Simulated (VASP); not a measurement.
# Ru (Cmcm) in VASP: single point with PBE

Aim: the single point of Ru with PBE.

Program: VASP 6.6.1. These are calculated values, not measurements. Logs are shortened: lines on timing, memory, paths and dates and some standing lists are left out, and cuts for length are marked.

### Step 1. The cell of the first run

The structure is orthorhombic, space group Cmcm (No. 63). The conventional cell has a = 2.706 Å, b = 4.687 Å, c = 4.282 Å, α = 90.00°, β = 90.00°, γ = 90.00°. Ru (site symmetry m2m) has 12 Ru at 2.56 to 2.71 Å within 3.4 Å.

### Step 2. Single point, PBE (atom 1 (Ru) moved by (+0.150, +0.000) A along y and z)

Input file INCAR:

```
SYSTEM = Ru
PREC = Accurate
ENCUT = 520
EDIFF = 1E-6
ISMEAR = 0
SIGMA = 0.15
LREAL = .False.
LASPH = .True.
NELM = 80
ALGO = Fast
ISIF = 2
LWAVE = .False.
LCHARG = .False.
GGA = PE
NBANDS = 21
```

Input file KPOINTS:

```
regular mesh
0
Gamma
  24 24 12
  0 0 0
```

Input file POSCAR:

```
Ru
1.0
    2.7057993342      0.0000000000      0.0000000000
   -1.3528996671      2.3432909610      0.0000000000
    0.0000000000      0.0000000000      4.2819000000
Ru
2
Direct
    0.3653396020      0.7306792039      0.2500000000
    0.6666666667      0.3333333333      0.7500000000
```

Potentials or basis: VASP PAW PBE potentials, release 64 (Ru_pv).

Run with:

```bash
$ cat potpaw_PBE.64/Ru_pv/POTCAR > POTCAR
$ mpirun -np 1 vasp_std > vasp.out
```

OUTCAR:

```text
SYSTEM = Ru
   PREC = Accurate
   ENCUT = 520
   EDIFF = 1E-6
   ISMEAR = 0
   LREAL = .False.
   LASPH = .True.
   NELM = 80
   ISIF = 2
   GGA = PE

 ion  position               nearest neighbor table
   1  0.365  0.731  0.250-   2 2.56   2 2.56   2 2.70   2 2.70   2 2.70   2 2.70
   2  0.667  0.333  0.750-   1 2.56   1 2.56   1 2.70   1 2.70   1 2.70   1 2.70

  LATTYP: Found a hexagonal cell.
 ALAT       =     2.7057993342
 C/A-ratio  =     1.5824898565

  Lattice vectors:

 A1 = (   2.7057993342,   0.0000000000,   0.0000000000)
 A2 = (  -1.3528996671,   2.3432909610,   0.0000000000)
 A3 = (   0.0000000000,   0.0000000000,   4.2819000000)

Analysis of symmetry for initial positions (statically):
=====================================================================
 Subroutine PRICEL returns:
 Original cell was already a primitive cell.

 Routine SETGRP: Setting up the symmetry group for a
 hexagonal supercell.

 Subroutine GETGRP returns: Found  8 space group operations
 (whereof  2 operations were pure point group operations)
 out of a pool of 24 trial point group operations.

The static configuration has the point symmetry C_1h.
 The point group associated with its full space group is D_2h.

Analysis of symmetry for dynamics (positions and initial velocities):
=====================================================================
 Subroutine PRICEL returns:
 Original cell was already a primitive cell.

 Routine SETGRP: Setting up the symmetry group for a
 hexagonal supercell.

 Subroutine GETGRP returns: Found  8 space group operations
 (whereof  2 operations were pure point group operations)
 out of a pool of 24 trial point group operations.

The dynamic configuration has the point symmetry C_1h.
 The point group associated with its full space group is D_2h.

 Subroutine INISYM returns: Found  8 space group operations
 (whereof  2 operations are pure point group operations),
 and found     1 'primitive' translations

----------------------------------------------------------------------------------------

                                     Primitive cell

  volume of cell :      27.1493

  direct lattice vectors                    reciprocal lattice vectors
     2.705799334  0.000000000  0.000000000     0.369576556  0.213375124  0.000000000
    -1.352899667  2.343290961  0.000000000     0.000000000  0.426750249  0.000000000
     0.000000000  0.000000000  4.281900000     0.000000000  0.000000000  0.233541185

  length of vectors
     2.705799334  2.705799334  4.281900000     0.426750249  0.426750249  0.233541185

  position of ions in fractional coordinates (direct lattice)
     0.365339602  0.730679204  0.250000000
     0.666666667  0.333333333  0.750000000

  ion indices of the primitive-cell ions
   primitive index   ion index
                 1           1
                 2           2

----------------------------------------------------------------------------------------

 KPOINTS: regular mesh

Automatic generation of k-mesh.
 Grid dimensions read from file:
 generate k-points for:   24   24   12

 Generating k-lattice:

  Cartesian coordinates                     Fractional coordinates (reciprocal lattice)
     0.015399023  0.008890630  0.000000000     0.041666667  0.000000000  0.000000000
     0.000000000  0.017781260  0.000000000     0.000000000  0.041666667  0.000000000
     0.000000000  0.000000000  0.019461765     0.000000000  0.000000000  0.083333333

  Length of vectors
     0.017781260  0.017781260  0.019461765

  Shift w.r.t. Gamma in fractional coordinates (k-lattice)
     0.000000000  0.000000000  0.000000000

 Subroutine IBZKPT returns following result:
 ===========================================

 Found   1099 irreducible k-points:

 Following reciprocal coordinates:
            Coordinates               Weight
  0.000000  0.000000  0.000000      1.000000
  0.041667  0.000000  0.000000      4.000000
  0.000000  0.041667  0.000000      2.000000
  0.083333  0.000000  0.000000      4.000000
  0.000000  0.083333  0.000000      2.000000
  0.125000  0.000000  0.000000      4.000000
[... 16 lines left out ...]
  0.000000  0.458333  0.000000      2.000000
  0.500000  0.000000  0.000000      2.000000
 [... further k-points ...]
   k-points           NKPTS =   1099   k-points in BZ     NKDIM =   1099   number of bands    NBANDS=     21
   number of dos      NEDOS =    301   number of ions     NIONS =      2
   total plane-waves  NPLWV =  12800
   dimension x,y,z NGX =    20 NGY =   20 NGZ =   32
   dimension x,y,z NGXF=    40 NGYF=   40 NGZF=   64
   ions per type =               2
   NGX,Y,Z   is equivalent  to a cutoff of  12.29, 12.29, 12.42 a.u.
   NGXF,Y,Z  is equivalent  to a cutoff of  24.58, 24.58, 24.85 a.u.
 SYSTEM =  Ru
   PREC   = accura    normal or accurate (medium, high low for compatibility)
   ISTART =      0    job   : 0-new  1-cont  2-samecut
   ICHARG =      2    charge: 1-file 2-atom 10-const
   ISPIN  =      1    spin polarized calculation?
   LNONCOLLINEAR =      F non collinear calculations
   LSORBIT =      F    spin-orbit coupling
   LASPH  =      T    aspherical Exc in radial PAW
   ENCUT  =  520.0 eV  38.22 Ry    6.18 a.u.   5.03  5.03  7.96*2*pi/ulx,y,z
   NELM   =     80;   NELMIN=  2; NELMDL= -5     # of ELM steps
   EDIFF  = 0.1E-05   stopping-criterion for ELM
   LREAL  =      F    real-space projection
   EDIFFG = 0.1E-04   stopping-criterion for IOM
   NSW    =      0    number of steps for IOM
   IBRION =     -1    ionic relax: 0-MD 1-quasi-New 2-CG
   NFREE  =      0    steps in history (QN), initial steepest desc. (CG)
   ISIF   =      2    stress and relaxation
   ISYM   =      2    0-nonsym 1-usesym 2-fastsym
   POTIM  = 0.5000    time-step for ionic-motion
   TEBEG  =    0.0;   TEEND  =   0.0 temperature during run
   PSTRESS=    0.0 pullay stress
   NELECT =      28.0000    total number of electrons
   NUPDOWN=      -1.0000    fix difference up-down
   EMIN   =  10.00;   EMAX   =-10.00  energy-range for DOS
   EFERMI =   0.00;   METHOD = LEGACY
   ISMEAR =     0;   SIGMA  =   0.15  broadening in eV -4-tet -1-fermi 0-gaus
   EFERMI_NEDOS =   21; number of points for ismear=-14 and -15
   IALGO  =     68    algorithm
   IMIX   =      4    mixing-type and parameters
     AMIX     =   0.40;   BMIX     =  1.00
     AMIX_MAG =   1.60;   BMIX_MAG =  1.00
  volume/ion in A,a.u.               =      13.57        91.61
  Fermi-wavevector in a.u.,A,eV,Ry     =   1.654022  3.125649 37.222686  2.735790
  Thomas-Fermi vector in A             =   2.742361
   LORBIT       =      0    0 simple, 1 ext, 2 COOP (PROOUT), +10 PAW based schemes
   GGA     = PE    functional components
   LHFCALC =     F    Hartree Fock is set to
   AEXX    =    0.0000 exact exchange contribution
   IVDW    =     0    specifies the selected vdW correction
   LEPSILON=     F    determine dielectric tensor
   LRPA    =     F    only Hartree local field effects (RPA)
 non-spin polarized calculation
 RMM-DIIS sequential band-by-band and
 Gauss-broadening in eV      SIGMA  =   0.15
  energy-cutoff  :      520.00
  volume of cell :       27.15
 maximum number of plane-waves:       756
   NGX =  9   NGY =  9   NGZ = 15

 number of electron      28.0000008 magnetization

 Free energy of the ion-electron system (eV)
  ---------------------------------------------------
  ext. energy  EPLUGINS =         0.00000000
  ---------------------------------------------------
  free energy    TOTEN  =       -18.39322185 eV

  energy without entropy =      -18.37288758  energy(sigma->0) =      -18.38305472

 E-fermi :  12.8719     XC(G=0): -14.1183

 val. band max:       12.8711739397   @ k =  -0.4583   0.4167   0.5000
 cond. band min:      12.8724993597   @ k =  -0.2917   0.1667   0.0000
 fundamental gap:      0.0013254200
 Fermi energy:        12.8719479823

 k-point     1 :       0.0000    0.0000    0.0000
  band No.  band energies     occupation
      1     -30.8211      2.00000
      2     -29.9144      2.00000
      3     -29.8114      2.00000
      4     -29.7090      2.00000
      5     -29.6876      2.00000
      6     -29.6464      2.00000
[... 13 lines left out ...]
     20      23.2756      0.00000
     21      23.3096      0.00000

 k-point     2 :       0.0417    0.0000    0.0000
  band No.  band energies     occupation
      1     -30.8155      2.00000
      2     -29.9205      2.00000
      3     -29.8226      2.00000
      4     -29.7200      2.00000
      5     -29.6915      2.00000
      6     -29.6487      2.00000
[... 13 lines left out ...]
     20      23.2754      0.00000
     21      23.3073      0.00000

 k-point     3 :       0.0000    0.0417    0.0000
  band No.  band energies     occupation
      1     -30.8146      2.00000
      2     -29.9267      2.00000
      3     -29.8169      2.00000
      4     -29.7096      2.00000
      5     -29.7015      2.00000
      6     -29.6498      2.00000
[... 13 lines left out ...]
     20      23.2754      0.00000
     21      23.3071      0.00000

 k-point     4 :       0.0833    0.0000    0.0000
  band No.  band energies     occupation
      1     -30.7991      2.00000
      2     -29.9402      2.00000
      3     -29.8536      2.00000
      4     -29.7554      2.00000
      5     -29.6994      2.00000
      6     -29.6556      2.00000
[... 13 lines left out ...]
     20      23.2754      0.00000
     21      23.3016      0.00000

 k-point     5 :       0.0000    0.0833    0.0000
  band No.  band energies     occupation
      1     -30.7952      2.00000
      2     -29.9627      2.00000
      3     -29.8324      2.00000
      4     -29.7419      2.00000
      5     -29.7120      2.00000
      6     -29.6600      2.00000
[... 13 lines left out ...]
     20      23.2754      0.00000
     21      23.3011      0.00000

 k-point     6 :       0.1250    0.0000    0.0000
  band No.  band energies     occupation
      1     -30.7725      2.00000
      2     -29.9794      2.00000
      3     -29.8953      2.00000
      4     -29.8126      2.00000
      5     -29.7100      2.00000
      6     -29.6671      2.00000
[... 13 lines left out ...]
     20      23.2755      0.00000
     21      23.2949      0.00000

 k-point     7 :       0.0000    0.1250    0.0000
  band No.  band energies     occupation
      1     -30.7634      2.00000
      2     -30.0198      2.00000
      3     -29.8556      2.00000
      4     -29.8058      2.00000
      5     -29.7169      2.00000
      6     -29.6771      2.00000
[... 13 lines left out ...]
     20      23.2754      0.00000
     21      23.2946      0.00000
[... 291 lines left out ...]
      1     -30.5571      2.00000
      2     -30.4483      2.00000
      3     -30.3640      2.00000
      4     -30.0905      2.00000
      5     -29.8400      2.00000
      6     -29.8146      2.00000
[... 13 lines left out ...]
     20      23.4400      0.00000
     21      23.6325      0.00000

 k-point    21 :       0.0000    0.4167    0.0000
  band No.  band energies     occupation
      1     -30.5745      2.00000
      2     -30.4086      2.00000
      3     -30.3021      2.00000
      4     -30.0515      2.00000
      5     -29.9926      2.00000
      6     -29.7972      2.00000
[... 13 lines left out ...]
     20      24.6409      0.00000
     21      26.4242      0.00000

 k-point    22 :       0.4583   -0.0000    0.0000
  band No.  band energies     occupation
      1     -30.5950      2.00000
      2     -30.4202      2.00000
      3     -30.3968      2.00000
      4     -30.1013      2.00000
      5     -29.8583      2.00000
      6     -29.8214      2.00000
[... 13 lines left out ...]
     20      24.1230      0.00000
     21      26.1973      0.00000

 k-point    23 :       0.0000    0.4583    0.0000
  band No.  band energies     occupation
      1     -30.6093      2.00000
      2     -30.4450      2.00000
      3     -30.2238      2.00000
      4     -30.0629      2.00000
      5     -30.0616      2.00000
      6     -29.8031      2.00000
[... 13 lines left out ...]
     20      25.3998      0.00000
     21      26.0022      0.00000

 k-point    24 :       0.5000    0.0000    0.0000
  band No.  band energies     occupation
      1     -30.6079      2.00000
      2     -30.4102      2.00000
      3     -30.4079      2.00000
      4     -30.1049      2.00000
      5     -29.8650      2.00000
      6     -29.8237      2.00000
[... 13 lines left out ...]
     20      24.3023      0.00000
     21      26.0546      0.00000

 [... further k-points ...]

------------------------ aborting loop because EDIFF is reached ----------------------------------------

  FORCE on cell =-STRESS in cart. coord.  units (eV):
  Direction    XX          YY          ZZ          XY          YZ          ZX
  --------------------------------------------------------------------------------------
  -------------------------------------------------------------------------------------
  Total        0.4946709      1.3047401      1.0479980      0.0000000     -0.0000000      0.0000000
  in kB       29.1923196     76.9974384     61.8461559      0.0000000     -0.0000000      0.0000000
  external PRESSURE =      56.0119713 kB  Pullay stress =       0.0000000 kB

 VOLUME and BASIS-vectors are now :
 -----------------------------------------------------------------------------
  energy-cutoff  :      520.00
  volume of cell :       27.15
      direct lattice vectors                 reciprocal lattice vectors
     2.705799334  0.000000000  0.000000000     0.369576556  0.213375124  0.000000000
    -1.352899667  2.343290961  0.000000000     0.000000000  0.426750249  0.000000000
     0.000000000  0.000000000  4.281900000     0.000000000  0.000000000  0.233541185

 POSITION                                       TOTAL-FORCE (eV/Angst)
 -----------------------------------------------------------------------------------
      0.00000      1.71219      1.07048        -0.000000     -1.007875      0.000000
      1.35290      0.78110      3.21143         0.000000      1.007875      0.000000
 -----------------------------------------------------------------------------------
    total drift:                               -0.000000      0.000009      0.000000

  FREE ENERGIE OF THE ION-ELECTRON SYSTEM (eV)
  ---------------------------------------------------
  free  energy   TOTEN  =       -18.3932218522 eV

  energy  without entropy=      -18.3728875792  energy(sigma->0) =      -18.38305472
```

It took 3.1 min on 1 thread of Intel Xeon 6975P-C (Granite Rapids), shared host; peak memory 0.54 GiB.

Results:

| Quantity | Value |
| --- | --- |
| Free energy | -18.3932 eV |
| Pressure | 5.6 GPa |
| Largest force | 1.008 eV/Å |
| Band gap on the k mesh | zero (bands 14 and 15 overlap by 3.09 eV) |

Forces in eV/Å, atoms in the order of the input:
```
Ru   0.000 -1.008  0.000
Ru   0.000  1.008  0.000
```

Caveat: the cell differs from its parent crystal (atom 1 (Ru) moved by (+0.150, +0.000) A along y and z); the cell stands under pressure; forces of over 1 eV/Å act on the atoms, so gaps and moduli don't describe the material at rest.
